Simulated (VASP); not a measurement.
Set up this calculation in VASP 6.6.1, as the native input.

| Item | Value |
| --- | --- |
| Task | single point |
| Functional | PBE |
| Potentials or basis | VASP PAW PBE potentials, release 64 (Ca_sv, Mg, S) |
| Cutoff | 520 eV |
| k mesh | 3 × 3 × 1 |
| Occupations | gaussian, width 0.05 eV |
| Spin | no spin polarisation |
| Dipole correction | no |
| Further INCAR settings | ALGO = Normal; EDIFF = 1e-06; NBANDS = 67 |

The structure of Ca10Mg2S lies in POSCAR:

```
Ca10Mg2S
1.0
    6.6066120000      0.0000000000      0.0000000000
    0.0000000000      6.2102690000      0.0000000000
    0.0000000000      0.0000000000     22.6012710000
Ca Mg S
10 2 1
Direct
    0.6483777161      0.4998414722      0.2067469126
    0.1552829196      0.4993807837      0.1130117859
    0.6781056614      0.5000000805      0.0442452993
    0.9909589060     -0.0018643315      0.1957966877
    0.4967953317     -0.0001441161      0.1200593099
    0.0608540353      0.4865286834      0.4676471071
    0.6168450637      0.5092436415      0.3705438070
    0.1508643159      0.4960823758      0.2848153982
    0.5257087899      0.0262658510      0.4622540033
    1.0092849406     -0.0059420937      0.3622576359
    0.0000000000      0.0000000000      0.0442452993
    0.4991496398      0.0018400169      0.2878672177
    0.5776823279      0.4544221836      0.4877518614
```

These files were run (other wordings do the same):

INCAR

```
SYSTEM = Ca10Mg2S
PREC = Accurate
ENCUT = 520
EDIFF = 1E-6
ISMEAR = 0
SIGMA = 0.05
LREAL = .False.
LASPH = .True.
NELM = 60
ALGO = Normal
ISIF = 2
LWAVE = .False.
LCHARG = .True.
GGA = PE
LELF = .True.
LVHAR = .True.
NBANDS = 67
```

KPOINTS

```
Automatic mesh
0
Gamma
  3 3 1
  0 0 0
```

Potentials or basis: VASP PAW PBE potentials, release 64 (Ca_sv, Mg, S).

Launch:

```console
$ cat potpaw_PBE.64/Ca_sv/POTCAR potpaw_PBE.64/Mg/POTCAR potpaw_PBE.64/S/POTCAR > POTCAR
$ mpirun -np 1 vasp_std > vasp.out
```

It gave:

```json
{
 "Largest force": "0.347 eV/Å",
 "Band gap on the k mesh": "zero (bands 55 and 56 overlap by 0.18 eV)"
}
```

Caveat: there is no dipole correction, which matters where the two faces differ.

Wall time 12 min on 1 thread of Intel(R) Xeon(R) Platinum 8259CL CPU @ 2.50GHz (Skylake/Cascade Lake), on a shared host, peak memory 0.91 GiB.
